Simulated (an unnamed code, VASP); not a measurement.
# Two plane-wave programs on Nb2SnSe

```xyz
4
Lattice="-2.7569 2.7569 2.8366 2.7569 -2.7569 2.8366 2.7569 2.7569 -2.8366" Properties=species:S:1:pos:R:3 pbc="T T T"
Nb    0.0000    2.7569    0.0000
Nb    2.7569    0.0000    0.0000
Sn    0.0000    0.0000    2.8366
Se    0.0000    0.0000    0.0000
```

Alike in both runs: functional PBE; k mesh 4 × 4 × 4; occupations gaussian, width 0.15 eV; no spin polarisation.

The unnamed code relaxed the structure, and its values are those at the end. VASP's run is a single point on that final structure, the one shown.

|  | VASP | unnamed code |
| --- | --- | --- |
| version | VASP 6.6.1 | unnamed code |
| potentials or method | VASP PAW PBE potentials, release 64 (Nb_sv, Sn_d, Se) | scalar-relativistic, plane waves, PAW |
| plane-wave cutoff (eV) | 500 | 420 |
| valence electrons in the cell | 46 | 56 |

The unnamed code gave:

```
gap on the k mesh at the Fermi level (eV) : none
pressure (GPa)                            : 0.0
```

Task: Estimate VASP's values.

Result: gap on the k mesh at the Fermi level (eV): none; pressure (GPa): -0.1.

A gap of «none» marks a metal or a gap that the smearing closes. VASP's potentials hold 46 valence electrons a cell and the unnamed code's 56, so a difference there can come from the potentials and not from the codes.

The k mesh is coarse, so the values compare programs but aren't converged.

Time and hardware:

- unnamed code: 34 s of wall time on 1 thread of an Intel Xeon at 2.5 GHz (Skylake/Cascade Lake), started by `dft run input.yaml --threads 1 --pin off --max-ram 2560MiB --backend cpu --events-out ev --progress --plain --runs-dir out`.

Each time is that of a single run on a host shared with other jobs, which can slow it. The unnamed code's time covers its whole relaxation, of 6 steps. The unnamed code was a development build.
